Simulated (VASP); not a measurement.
# Au (Im-3m) in VASP: single point with PBE+D3(BJ)

Aim: the single point of Au with PBE+D3(BJ).

Program: VASP 6.6.1. These are calculated values, not measurements. Logs are shortened: lines on timing, memory, paths and dates and some standing lists are left out, and cuts for length are marked.

### Step 1. The cell of the first run

Symmetry: Im-3m, No. 229, cubic system. Conventional cell: a = 3.258 Å, b = 3.258 Å, c = 3.258 Å, α = 90.00°, β = 90.00°, γ = 90.00°. Within 3.7 Å of Au (site symmetry m-3m) lie 14 Au at 2.82 to 3.26 Å.

This isn't the form of Au at room conditions, which is fcc.

### Step 2. Single point, PBE+D3(BJ)

INCAR

```
PREC = Accurate
ENCUT = 500
EDIFF = 1E-6
ISMEAR = 0
SIGMA = 0.1
LREAL = False
LASPH = True
NELM = 120
ALGO = Normal
ISIF = 2
LWAVE = False
LCHARG = False
GGA = PE
IVDW = 12
NBANDS = 12
GGA_COMPAT = False
```

KPOINTS

```
regular mesh
0
Gamma
  18 18 18
```

POSCAR

```
Au
1.0
   -1.6288465436      1.6288465436      1.6288465436
    1.6288465436     -1.6288465436      1.6288465436
    1.6288465436      1.6288465436     -1.6288465436
Au
1
Direct
    0.0000000000      0.0000000000      0.0000000000
```

Potentials or basis: VASP PAW PBE potentials, release 64 (Au).

On the command line:

```
$ cat potpaw_PBE.64/Au/POTCAR > POTCAR
$ mpirun -np 1 vasp_std > vasp.out
```

OUTCAR:

```text
PREC = Accurate
   ENCUT = 500
   EDIFF = 1E-6
   ISMEAR = 0
   LREAL = False
   LASPH = True
   NELM = 120
   ISIF = 2
   GGA = PE
   IVDW = 12
 IVDW          = 12

 ion  position               nearest neighbor table
   1  0.000  0.000  0.000-

  LATTYP: Found a body centered cubic cell.
 ALAT       =     3.2576930872

  Lattice vectors:

 A1 = (  -1.6288465436,   1.6288465436,   1.6288465436)
 A2 = (   1.6288465436,  -1.6288465436,   1.6288465436)
 A3 = (   1.6288465436,   1.6288465436,  -1.6288465436)

Analysis of symmetry for initial positions (statically):
=====================================================================
 Subroutine PRICEL returns:
 Original cell was already a primitive cell.

 Routine SETGRP: Setting up the symmetry group for a
 body centered cubic supercell.

 Subroutine GETGRP returns: Found 48 space group operations
 (whereof 48 operations were pure point group operations)
 out of a pool of 48 trial point group operations.

The static configuration has the point symmetry O_h .

Analysis of symmetry for dynamics (positions and initial velocities):
=====================================================================
 Subroutine PRICEL returns:
 Original cell was already a primitive cell.

 Routine SETGRP: Setting up the symmetry group for a
 body centered cubic supercell.

 Subroutine GETGRP returns: Found 48 space group operations
 (whereof 48 operations were pure point group operations)
 out of a pool of 48 trial point group operations.

The dynamic configuration has the point symmetry O_h .

 Subroutine INISYM returns: Found 48 space group operations
 (whereof 48 operations are pure point group operations),
 and found     1 'primitive' translations

----------------------------------------------------------------------------------------

                                     Primitive cell

  volume of cell :      17.2862

  direct lattice vectors                    reciprocal lattice vectors
    -1.628846544  1.628846544  1.628846544     0.000000000  0.306965688  0.306965688
     1.628846544 -1.628846544  1.628846544     0.306965688  0.000000000  0.306965688
     1.628846544  1.628846544 -1.628846544     0.306965688  0.306965688  0.000000000

  length of vectors
     2.821244971  2.821244971  2.821244971     0.434115039  0.434115039  0.434115039

  position of ions in fractional coordinates (direct lattice)
     0.000000000  0.000000000  0.000000000

  ion indices of the primitive-cell ions
   primitive index   ion index
                 1           1

----------------------------------------------------------------------------------------

 KPOINTS: regular mesh

Automatic generation of k-mesh.
 Grid dimensions read from file:
 generate k-points for:   18   18   18

 Generating k-lattice:

  Cartesian coordinates                     Fractional coordinates (reciprocal lattice)
     0.000000000  0.017053649  0.017053649     0.055555556  0.000000000  0.000000000
     0.017053649  0.000000000  0.017053649     0.000000000  0.055555556  0.000000000
     0.017053649  0.017053649  0.000000000     0.000000000  0.000000000  0.055555556

  Length of vectors
     0.024117502  0.024117502  0.024117502

  Shift w.r.t. Gamma in fractional coordinates (k-lattice)
     0.000000000  0.000000000  0.000000000

 Subroutine IBZKPT returns following result:
 ===========================================

 Found    195 irreducible k-points:

 Following reciprocal coordinates:
            Coordinates               Weight
  0.000000  0.000000  0.000000      1.000000
  0.055556  0.000000  0.000000     12.000000
  0.111111  0.000000  0.000000     12.000000
  0.166667  0.000000  0.000000     12.000000
  0.222222  0.000000  0.000000     12.000000
  0.277778  0.000000  0.000000     12.000000
[... 16 lines left out ...]
  0.333333  0.111111 -0.000000     48.000000
  0.388889  0.111111  0.000000     48.000000
 [... further k-points ...]
   k-points           NKPTS =    195   k-points in BZ     NKDIM =    195   number of bands    NBANDS=     12
   number of dos      NEDOS =    301   number of ions     NIONS =      1
   total plane-waves  NPLWV =  13824
   dimension x,y,z NGX =    24 NGY =   24 NGZ =   24
   dimension x,y,z NGXF=    48 NGYF=   48 NGZF=   48
   ions per type =               1
   NGX,Y,Z   is equivalent  to a cutoff of  14.14, 14.14, 14.14 a.u.
   NGXF,Y,Z  is equivalent  to a cutoff of  28.28, 28.28, 28.28 a.u.
 SYSTEM =  unknown system
   PREC   = accura    normal or accurate (medium, high low for compatibility)
   ISTART =      0    job   : 0-new  1-cont  2-samecut
   ICHARG =      2    charge: 1-file 2-atom 10-const
   ISPIN  =      1    spin polarized calculation?
   LNONCOLLINEAR =      F non collinear calculations
   LSORBIT =      F    spin-orbit coupling
   LASPH  =      T    aspherical Exc in radial PAW
   ENCUT  =  500.0 eV  36.75 Ry    6.06 a.u.   5.14  5.14  5.14*2*pi/ulx,y,z
   NELM   =    120;   NELMIN=  2; NELMDL= -5     # of ELM steps
   EDIFF  = 0.1E-05   stopping-criterion for ELM
   LREAL  =      F    real-space projection
   EDIFFG = 0.1E-04   stopping-criterion for IOM
   NSW    =      0    number of steps for IOM
   IBRION =     -1    ionic relax: 0-MD 1-quasi-New 2-CG
   NFREE  =      0    steps in history (QN), initial steepest desc. (CG)
   ISIF   =      2    stress and relaxation
   ISYM   =      2    0-nonsym 1-usesym 2-fastsym
   POTIM  = 0.5000    time-step for ionic-motion
   TEBEG  =    0.0;   TEEND  =   0.0 temperature during run
   PSTRESS=    0.0 pullay stress
   NELECT =      11.0000    total number of electrons
   NUPDOWN=      -1.0000    fix difference up-down
   EMIN   =  10.00;   EMAX   =-10.00  energy-range for DOS
   EFERMI =   0.00;   METHOD = LEGACY
   ISMEAR =     0;   SIGMA  =   0.10  broadening in eV -4-tet -1-fermi 0-gaus
   EFERMI_NEDOS =   21; number of points for ismear=-14 and -15
   IALGO  =     38    algorithm
   IMIX   =      4    mixing-type and parameters
     AMIX     =   0.40;   BMIX     =  1.00
     AMIX_MAG =   1.60;   BMIX_MAG =  1.00
  volume/ion in A,a.u.               =      17.29       116.65
  Fermi-wavevector in a.u.,A,eV,Ry     =   1.408117  2.660956 26.977562  1.982795
  Thomas-Fermi vector in A             =   2.530308
   LORBIT       =      0    0 simple, 1 ext, 2 COOP (PROOUT), +10 PAW based schemes
   GGA     = PE    functional components
   LHFCALC =     F    Hartree Fock is set to
   AEXX    =    0.0000 exact exchange contribution
   IVDW    =    12    specifies the selected vdW correction
   LEPSILON=     F    determine dielectric tensor
   LRPA    =     F    only Hartree local field effects (RPA)
 non-spin polarized calculation
 Gauss-broadening in eV      SIGMA  =   0.10
  energy-cutoff  :      500.00
  volume of cell :       17.29
 maximum number of plane-waves:       466
 NGX is ok and might be reduce to    24

 number of electron      11.0000002 magnetization

 Free energy of the ion-electron system (eV)
  ---------------------------------------------------
  ext. energy  EPLUGINS =         0.00000000
  ---------------------------------------------------
  free energy    TOTEN  =        -3.18874778 eV

  energy without entropy =       -3.18826015  energy(sigma->0) =       -3.18850396

 E-fermi :   9.2864     XC(G=0): -12.6350

 val. band max:        9.2409460463   @ k =   0.3889   0.0556   0.0556
 cond. band min:       9.3664809032   @ k =  -0.3333   0.3333   0.3333
 fundamental gap:      0.1255348569
 Fermi energy:         9.2864064077

 k-point     1 :       0.0000    0.0000    0.0000
  band No.  band energies     occupation
      1      -0.4564      2.00000
      2       4.4407      2.00000
      3       4.4407      2.00000
      4       4.4407      2.00000
      5       6.3313      2.00000
      6       6.3313      2.00000
      7      25.7614      0.00000
      8      25.7614      0.00000
      9      25.7614      0.00000
     10      33.3331      0.00000
     11      33.3331      0.00000
     12      33.3331      0.00000

 k-point     2 :       0.0556    0.0000    0.0000
  band No.  band energies     occupation
      1      -0.3435      2.00000
      2       4.4048      2.00000
      3       4.4440      2.00000
      4       4.5199      2.00000
      5       6.2876      2.00000
      6       6.3338      2.00000
      7      25.7525      0.00000
      8      25.7923      0.00000
      9      25.9056      0.00000
     10      31.9214      0.00000
     11      32.0379      0.00000
     12      32.9248      0.00000

 k-point     3 :       0.1111    0.0000    0.0000
  band No.  band energies     occupation
      1      -0.0136      2.00000
      2       4.3031      2.00000
      3       4.4504      2.00000
      4       4.7533      2.00000
      5       6.1806      2.00000
      6       6.3420      2.00000
      7      25.5208      0.00000
      8      25.7801      0.00000
      9      26.3264      0.00000
     10      30.2680      0.00000
     11      30.6126      0.00000
     12      31.8249      0.00000
[... 286 lines left out ...]
 k-point    23 :       0.3333    0.1111   -0.0000
  band No.  band energies     occupation
      1       2.4021      2.00000
      2       3.5635      2.00000
      3       5.4767      2.00000
      4       6.1594      2.00000
      5       6.6723      2.00000
      6       8.3787      2.00000
      7      15.6082      0.00000
      8      21.4842      0.00000
      9      23.3062      0.00000
     10      29.8461      0.00000
     11      32.2834      0.00000
     12      32.4142      0.00000

 k-point    24 :       0.3889    0.1111    0.0000
  band No.  band energies     occupation
      1       2.3855      2.00000
      2       3.4856      2.00000
      3       5.8872      2.00000
      4       6.2019      2.00000
      5       6.9713      2.00000
      6       9.4157      0.06757
      7      13.6851      0.00000
      8      21.0161      0.00000
      9      22.7511      0.00000
     10      30.4410      0.00000
     11      32.0574      0.00000
     12      32.4804      0.00000

 [... further k-points ...]

------------------------ aborting loop because EDIFF is reached ----------------------------------------

 Edisp (eV)   -0.65473

 E8    (eV) :    -0.2939

  FORCE on cell =-STRESS in cart. coord.  units (eV):
  Direction    XX          YY          ZZ          XY          YZ          ZX
  --------------------------------------------------------------------------------------
  -------------------------------------------------------------------------------------
  Total      -0.03087    -0.03087    -0.03087     0.00000    -0.00000     0.00000
  in kB      -2.86094    -2.86094    -2.86094     0.00000    -0.00000     0.00000
  external pressure =       -2.86 kB  Pullay stress =        0.00 kB

 VOLUME and BASIS-vectors are now :
 -----------------------------------------------------------------------------
  energy-cutoff  :      500.00
  volume of cell :       17.29
      direct lattice vectors                 reciprocal lattice vectors
    -1.628846544  1.628846544  1.628846544     0.000000000  0.306965688  0.306965688
     1.628846544 -1.628846544  1.628846544     0.306965688  0.000000000  0.306965688
     1.628846544  1.628846544 -1.628846544     0.306965688  0.306965688  0.000000000

 POSITION                                       TOTAL-FORCE (eV/Angst)
 -----------------------------------------------------------------------------------
      0.00000      0.00000      0.00000         0.000000      0.000000     -0.000000
 -----------------------------------------------------------------------------------
    total drift:                                0.000000      0.000000     -0.000000

  FREE ENERGIE OF THE ION-ELECTRON SYSTEM (eV)
  ---------------------------------------------------
  free  energy   TOTEN  =        -3.8434806312 eV

  energy  without entropy=       -3.8429930005  energy(sigma->0) =       -3.84323682
```

It took 40 s on 1 thread of Intel Xeon 8481C, shared host; peak memory 0.18 GiB.

What came out:

```yaml
Free_energy: -3.8435 eV
Pressure: -0.3 GPa
Band_gap_on_the_k_mesh: zero (an odd number of electrons rules out a gap without spin polarisation)
Dispersion_energy_per_atom: -0.655 eV
```

Caveat: spin-orbit coupling is left out, which moves the levels of the heavy elements.

The gap in the log of VASP goes by the Fermi energy; the results here count the filled bands.